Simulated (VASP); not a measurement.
# GaSb (Cm) in VASP: single point with LDA

Aim: the single point of GaSb with LDA.

Program: VASP 6.6.1. These are calculated values, not measurements. Logs are shortened: lines on timing, memory, paths and dates and some standing lists are left out, and cuts for length are marked.

### 1 The cell of the first run

It takes space group Cm (No. 8, monoclinic). Conventional cell: a = 7.493 Å, b = 4.326 Å, c = 4.326 Å, α = 90.00°, β = 125.26°, γ = 90.00°. Within 3.4 Å of Ga (site symmetry m) lie 4 Sb at 2.60 to 2.70 Å. Within 3.4 Å of Sb (site symmetry m) lie 4 Ga at 2.60 to 2.70 Å.

### 2 Single point, LDA

The input, INCAR:

```
SYSTEM = GaSb
  PREC = Accurate
  ENCUT = 500
  EDIFF = 1E-6
  ISMEAR = 0
  SIGMA = 0.01
  LREAL = .False.
  LASPH = .True.
  NELM = 120
  ALGO = Normal
  ISIF = 2
  LWAVE = .False.
  LCHARG = .False.
  GGA = CA
  NBANDS = 16
  GGA_COMPAT = .False.
```

The input, KPOINTS:

```
Automatic mesh
0
Gamma
  4 4 4
  0 0 0
```

The input, POSCAR:

```
GaSb
1.0
    0.0000000000      3.0590000000      3.0590000000
    3.0590000000      0.0000000000      3.0590000000
    3.0590000000      3.0590000000      0.0000000000
Ga Sb
1 1
Direct
    0.0000000000      0.0000000000      0.0150000000
    0.2500000000      0.2500000000      0.2500000000
```

Potentials or basis: VASP PAW LDA potentials, release 64 (Ga_d, Sb).

Started as:

```sh
$ cat potpaw_LDA.64/Ga_d/POTCAR potpaw_LDA.64/Sb/POTCAR > POTCAR
$ mpirun -np 1 vasp_std > vasp.out
```

OUTCAR:

```text
SYSTEM = GaSb
   PREC = Accurate
   ENCUT = 500
   EDIFF = 1E-6
   ISMEAR = 0
   LREAL = .False.
   LASPH = .True.
   NELM = 120
   ISIF = 2
   GGA = CA

 ion  position               nearest neighbor table
   1  0.000  0.000  0.015-   2 2.60   2 2.65   2 2.65   2 2.70
   2  0.250  0.250  0.250-   1 2.60   1 2.65   1 2.65   1 2.70

  LATTYP: Found a face centered cubic cell.
 ALAT       =     6.1180000000

  Lattice vectors:

 A1 = (   0.0000000000,   3.0590000000,   3.0590000000)
 A2 = (   3.0590000000,   0.0000000000,   3.0590000000)
 A3 = (   3.0590000000,   3.0590000000,   0.0000000000)

Analysis of symmetry for initial positions (statically):
=====================================================================
 Subroutine PRICEL returns:
 Original cell was already a primitive cell.

 Routine SETGRP: Setting up the symmetry group for a
 face centered cubic supercell.

 Subroutine GETGRP returns: Found  2 space group operations
 (whereof  2 operations were pure point group operations)
 out of a pool of 48 trial point group operations.

The static configuration has the point symmetry C_1h.

Analysis of symmetry for dynamics (positions and initial velocities):
=====================================================================
 Subroutine PRICEL returns:
 Original cell was already a primitive cell.

 Routine SETGRP: Setting up the symmetry group for a
 face centered cubic supercell.

 Subroutine GETGRP returns: Found  2 space group operations
 (whereof  2 operations were pure point group operations)
 out of a pool of 48 trial point group operations.

The dynamic configuration has the point symmetry C_1h.

 Subroutine INISYM returns: Found  2 space group operations
 (whereof  2 operations are pure point group operations),
 and found     1 'primitive' translations

----------------------------------------------------------------------------------------

                                     Primitive cell

  volume of cell :      57.2491

  direct lattice vectors                    reciprocal lattice vectors
     0.000000000  3.059000000  3.059000000    -0.163452109  0.163452109  0.163452109
     3.059000000  0.000000000  3.059000000     0.163452109 -0.163452109  0.163452109
     3.059000000  3.059000000  0.000000000     0.163452109  0.163452109 -0.163452109

  length of vectors
     4.326079287  4.326079287  4.326079287     0.283107357  0.283107357  0.283107357

  position of ions in fractional coordinates (direct lattice)
     0.000000000  0.000000000  0.015000000
     0.250000000  0.250000000  0.250000000

  ion indices of the primitive-cell ions
   primitive index   ion index
                 1           1
                 2           2

----------------------------------------------------------------------------------------

 KPOINTS: Automatic mesh

Automatic generation of k-mesh.
 Grid dimensions read from file:
 generate k-points for:    4    4    4

 Generating k-lattice:

  Cartesian coordinates                     Fractional coordinates (reciprocal lattice)
    -0.040863027  0.040863027  0.040863027     0.250000000  0.000000000  0.000000000
     0.040863027 -0.040863027  0.040863027     0.000000000  0.250000000  0.000000000
     0.040863027  0.040863027 -0.040863027     0.000000000  0.000000000  0.250000000

  Length of vectors
     0.070776839  0.070776839  0.070776839

  Shift w.r.t. Gamma in fractional coordinates (k-lattice)
     0.000000000  0.000000000  0.000000000

 Subroutine IBZKPT returns following result:
 ===========================================

 Found     24 irreducible k-points:

 Following reciprocal coordinates:
            Coordinates               Weight
  0.000000  0.000000  0.000000      1.000000
  0.250000  0.000000  0.000000      4.000000
  0.000000  0.000000  0.250000      2.000000
  0.250000  0.250000  0.250000      2.000000
  0.500000  0.000000  0.000000      2.000000
  0.000000  0.000000  0.500000      1.000000
[... 16 lines left out ...]
 -0.250000  0.500000  0.250000      4.000000
  0.250000 -0.250000  0.500000      2.000000
   k-points           NKPTS =     24   k-points in BZ     NKDIM =     24   number of bands    NBANDS=     16
   number of dos      NEDOS =    301   number of ions     NIONS =      2
   total plane-waves  NPLWV =  32768
   dimension x,y,z NGX =    32 NGY =   32 NGZ =   32
   dimension x,y,z NGXF=    64 NGYF=   64 NGZF=   64
   ions per type =               1   1
   NGX,Y,Z   is equivalent  to a cutoff of  12.30, 12.30, 12.30 a.u.
   NGXF,Y,Z  is equivalent  to a cutoff of  24.59, 24.59, 24.59 a.u.
 SYSTEM =  GaSb
   PREC   = accura    normal or accurate (medium, high low for compatibility)
   ISTART =      0    job   : 0-new  1-cont  2-samecut
   ICHARG =      2    charge: 1-file 2-atom 10-const
   ISPIN  =      1    spin polarized calculation?
   LNONCOLLINEAR =      F non collinear calculations
   LSORBIT =      F    spin-orbit coupling
   LASPH  =      T    aspherical Exc in radial PAW
   ENCUT  =  500.0 eV  36.75 Ry    6.06 a.u.   7.89  7.89  7.89*2*pi/ulx,y,z
   NELM   =    120;   NELMIN=  2; NELMDL= -5     # of ELM steps
   EDIFF  = 0.1E-05   stopping-criterion for ELM
   LREAL  =      F    real-space projection
   EDIFFG = 0.1E-04   stopping-criterion for IOM
   NSW    =      0    number of steps for IOM
   IBRION =     -1    ionic relax: 0-MD 1-quasi-New 2-CG
   NFREE  =      0    steps in history (QN), initial steepest desc. (CG)
   ISIF   =      2    stress and relaxation
   ISYM   =      2    0-nonsym 1-usesym 2-fastsym
   POTIM  = 0.5000    time-step for ionic-motion
   TEBEG  =    0.0;   TEEND  =   0.0 temperature during run
   PSTRESS=    0.0 pullay stress
   NELECT =      18.0000    total number of electrons
   NUPDOWN=      -1.0000    fix difference up-down
   EMIN   =  10.00;   EMAX   =-10.00  energy-range for DOS
   EFERMI =   0.00;   METHOD = LEGACY
   ISMEAR =     0;   SIGMA  =   0.01  broadening in eV -4-tet -1-fermi 0-gaus
   EFERMI_NEDOS =   21; number of points for ismear=-14 and -15
   IALGO  =     38    algorithm
   IMIX   =      4    mixing-type and parameters
     AMIX     =   0.40;   BMIX     =  1.00
     AMIX_MAG =   1.60;   BMIX_MAG =  1.00
  volume/ion in A,a.u.               =      28.62       193.17
  Fermi-wavevector in a.u.,A,eV,Ry     =   1.113208  2.103657 16.860766  1.239231
  Thomas-Fermi vector in A             =   2.249790
   LORBIT       =      0    0 simple, 1 ext, 2 COOP (PROOUT), +10 PAW based schemes
   GGA     = CA    functional components
   LHFCALC =     F    Hartree Fock is set to
   AEXX    =    0.0000 exact exchange contribution
   IVDW    =     0    specifies the selected vdW correction
   LEPSILON=     F    determine dielectric tensor
   LRPA    =     F    only Hartree local field effects (RPA)
 non-spin polarized calculation
 Gauss-broadening in eV      SIGMA  =   0.01
  energy-cutoff  :      500.00
  volume of cell :       57.25
 maximum number of plane-waves:      1475
   NGX = 15   NGY = 15   NGZ = 15

 number of electron      17.9999986 magnetization

 Free energy of the ion-electron system (eV)
  ---------------------------------------------------
  ext. energy  EPLUGINS =         0.00000000
  ---------------------------------------------------
  free energy    TOTEN  =        -8.44880083 eV

  energy without entropy =       -8.44880083  energy(sigma->0) =       -8.44880083

 E-fermi :   4.8137     XC(G=0):  -9.3810

 val. band max:        4.7307408815   @ k =   0.0000   0.0000   0.0000
 cond. band min:       4.8851759853   @ k =   0.0000   0.0000   0.5000
 fundamental gap:      0.1544351038
 Fermi energy:         4.8136893707

 k-point     1 :       0.0000    0.0000    0.0000
  band No.  band energies     occupation
      1     -10.4564      2.00000
      2     -10.4498      2.00000
      3     -10.4496      2.00000
      4     -10.4030      2.00000
      5     -10.4030      2.00000
      6      -6.8023      2.00000
[... 8 lines left out ...]
     15      13.2600      0.00000
     16      13.2628      0.00000

 k-point     2 :       0.2500    0.0000    0.0000
  band No.  band energies     occupation
      1     -10.4652      2.00000
      2     -10.4483      2.00000
      3     -10.4443      2.00000
      4     -10.4034      2.00000
      5     -10.4031      2.00000
      6      -6.1877      2.00000
[... 8 lines left out ...]
     15      12.1942      0.00000
     16      12.2725      0.00000

 k-point     3 :       0.0000    0.0000    0.2500
  band No.  band energies     occupation
      1     -10.4656      2.00000
      2     -10.4486      2.00000
      3     -10.4447      2.00000
      4     -10.4036      2.00000
      5     -10.4033      2.00000
      6      -6.2010      2.00000
[... 8 lines left out ...]
     15      12.2696      0.00000
     16      12.3147      0.00000

 k-point     4 :       0.2500    0.2500    0.2500
  band No.  band energies     occupation
      1     -10.4690      2.00000
      2     -10.4433      2.00000
      3     -10.4432      2.00000
      4     -10.4038      2.00000
      5     -10.4034      2.00000
      6      -6.1731      2.00000
[... 8 lines left out ...]
     15      12.1440      0.00000
     16      12.1911      0.00000

 k-point     5 :       0.5000    0.0000    0.0000
  band No.  band energies     occupation
      1     -10.4780      2.00000
      2     -10.4433      2.00000
      3     -10.4403      2.00000
      4     -10.4028      2.00000
      5     -10.4021      2.00000
      6      -5.1796      2.00000
[... 8 lines left out ...]
     15      14.4102      0.00000
     16      14.6101      0.00000

 k-point     6 :       0.0000    0.0000    0.5000
  band No.  band energies     occupation
      1     -10.4791      2.00000
      2     -10.4438      2.00000
      3     -10.4406      2.00000
      4     -10.4033      2.00000
      5     -10.4025      2.00000
      6      -5.2403      2.00000
[... 8 lines left out ...]
     15      14.5215      0.00000
     16      14.6394      0.00000

 k-point     7 :       0.5000    0.5000    0.5000
  band No.  band energies     occupation
      1     -10.4813      2.00000
      2     -10.4380      2.00000
      3     -10.4379      2.00000
      4     -10.4035      2.00000
      5     -10.4027      2.00000
      6      -5.1084      2.00000
[... 8 lines left out ...]
     15      14.3758      0.00000
     16      14.4938      0.00000

 k-point     8 :       0.2500    0.2500    0.0000
  band No.  band energies     occupation
      1     -10.4755      2.00000
      2     -10.4415      2.00000
      3     -10.4377      2.00000
      4     -10.4083      2.00000
      5     -10.4010      2.00000
      6      -5.9681      2.00000
[... 8 lines left out ...]
     15      13.6186      0.00000
     16      14.0464      0.00000

 k-point     9 :       0.0000    0.2500    0.2500
  band No.  band energies     occupation
      1     -10.4758      2.00000
      2     -10.4415      2.00000
      3     -10.4377      2.00000
      4     -10.4083      2.00000
      5     -10.4010      2.00000
      6      -5.9685      2.00000
[... 8 lines left out ...]
     15      13.6203      0.00000
     16      14.0448      0.00000
[... 172 lines left out ...]
 k-point    19 :       0.2500    0.2500    0.5000
  band No.  band energies     occupation
      1     -10.4803      2.00000
      2     -10.4389      2.00000
      3     -10.4372      2.00000
      4     -10.4046      2.00000
      5     -10.4045      2.00000
      6      -5.2976      2.00000
[... 8 lines left out ...]
     15      13.1633      0.00000
     16      15.1382      0.00000

 k-point    20 :      -0.2500    0.5000   -0.2500
  band No.  band energies     occupation
      1     -10.4799      2.00000
      2     -10.4384      2.00000
      3     -10.4370      2.00000
      4     -10.4049      2.00000
      5     -10.4038      2.00000
      6      -5.2705      2.00000
[... 8 lines left out ...]
     15      13.1179      0.00000
     16      15.1861      0.00000

 k-point    21 :       0.5000    0.5000    0.0000
  band No.  band energies     occupation
      1     -10.4957      2.00000
      2     -10.4292      2.00000
      3     -10.4253      2.00000
      4     -10.4149      2.00000
      5     -10.3990      2.00000
      6      -4.3466      2.00000
[... 8 lines left out ...]
     15      15.3119      0.00000
     16      15.8419      0.00000

 k-point    22 :       0.0000    0.5000    0.5000
  band No.  band energies     occupation
      1     -10.4961      2.00000
      2     -10.4292      2.00000
      3     -10.4254      2.00000
      4     -10.4148      2.00000
      5     -10.3990      2.00000
      6      -4.3513      2.00000
[... 8 lines left out ...]
     15      15.3632      0.00000
     16      15.8186      0.00000

 k-point    23 :      -0.2500    0.5000    0.2500
  band No.  band energies     occupation
      1     -10.4893      2.00000
      2     -10.4355      2.00000
      3     -10.4287      2.00000
      4     -10.4090      2.00000
      5     -10.4027      2.00000
      6      -4.3042      2.00000
[... 8 lines left out ...]
     15      14.6059      0.00000
     16      15.9219      0.00000

 k-point    24 :       0.2500   -0.2500    0.5000
  band No.  band energies     occupation
      1     -10.4895      2.00000
      2     -10.4356      2.00000
      3     -10.4286      2.00000
      4     -10.4090      2.00000
      5     -10.4026      2.00000
      6      -4.3067      2.00000
[... 8 lines left out ...]
     15      14.6354      0.00000
     16      15.9019      0.00000

------------------------ aborting loop because EDIFF is reached ----------------------------------------

  FORCE on cell =-STRESS in cart. coord.  units (eV):
  Direction    XX          YY          ZZ          XY          YZ          ZX
  --------------------------------------------------------------------------------------
  -------------------------------------------------------------------------------------
  Total       -0.2642658     -0.2642658     -0.2938527      0.0286230      0.3116969      0.3116969
  in kB       -7.3957641     -7.3957641     -8.2237881      0.8010459      8.7231757      8.7231758
  external PRESSURE =      -7.6717721 kB  Pullay stress =       0.0000000 kB

 VOLUME and BASIS-vectors are now :
 -----------------------------------------------------------------------------
  energy-cutoff  :      500.00
  volume of cell :       57.25
      direct lattice vectors                 reciprocal lattice vectors
     0.000000000  3.059000000  3.059000000    -0.163452109  0.163452109  0.163452109
     3.059000000  0.000000000  3.059000000     0.163452109 -0.163452109  0.163452109
     3.059000000  3.059000000  0.000000000     0.163452109  0.163452109 -0.163452109

 POSITION                                       TOTAL-FORCE (eV/Angst)
 -----------------------------------------------------------------------------------
      0.04589      0.04589      0.00000        -0.306403     -0.306403     -0.089546
      1.52950      1.52950      1.52950         0.306403      0.306403      0.089546
 -----------------------------------------------------------------------------------
    total drift:                               -0.000147     -0.000147     -0.000011

  FREE ENERGIE OF THE ION-ELECTRON SYSTEM (eV)
  ---------------------------------------------------
  free  energy   TOTEN  =        -8.4488008256 eV

  energy  without entropy=       -8.4488008256  energy(sigma->0) =       -8.44880083
```

Wall time 7.8 s (1 thread of Intel Xeon Platinum 8559C (Emerald Rapids), shared host); peak memory 0.16 GiB.

What came out:

* Free energy: -8.4488 eV
* Pressure: -0.8 GPa
* Largest force: 0.442 eV/Å
* Band gap on the k mesh: 0.15 eV, indirect (least direct gap 0.17 eV)

Forces in eV/Å, atoms in the order of the input:
```
Ga  -0.306 -0.306 -0.090
Sb   0.306  0.306  0.090
```

Caveat: the k points lie up to 0.44 Å⁻¹ apart; spin-orbit coupling is left out, which moves the levels of the heavy elements. A k mesh can miss the band edges.
